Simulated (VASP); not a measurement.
Runs of VASP 6.6.1 on YCl. The structure is that of space group R-3m (No. 166), or close to it. The cells are those of the table. 

```csv
task,cell,gap on the mesh (eV),pressure (GPa),largest force (eV/Å)
electric field gradients,"a = 9.235 Å, angles 23.0°, 4 atoms",none,2.4,0.44
single point,"a = 9.459 Å, angles 23.0°, 4 atoms",none,-1.2,0.14
single point,"a = 9.235 Å, angles 23.0°, 4 atoms",none,2.4,0.44
single point,"a = 9.551 Å, angles 23.0°, 4 atoms",none,(a),0.24
single point,"a = 9.364 Å, angles 23.0°, 4 atoms",none,0.2,0.14
```

Alike in all rows: level PBEsol; potentials or basis VASP PAW PBE potentials, release 64 (Y_sv, Cl); no spin polarisation; k mesh 8 × 8 × 8; cutoff (eV) 520; smearing fermi-dirac 0.02 eV.

Task: Fill in the values left out.

Result: (a) -2.4.

Caveats: the PAW data sets were made with another functional, which shifts forces and pressure a little.

A k mesh can miss the band edges, and the runs leave out spin-orbit coupling on Y.

A gap of «none» marks levels without a gap at the run's occupations.

Run times: 5 timed runs behind this (inputs of 4 atoms) took 18 to 27 min of wall time each (median 24 min), on one MPI rank of Intel Xeon Platinum 8259CL (Skylake/Cascade Lake). Launch command: `mpirun -np 1 vasp_std > vasp.out`. The hosts were shared with other jobs.
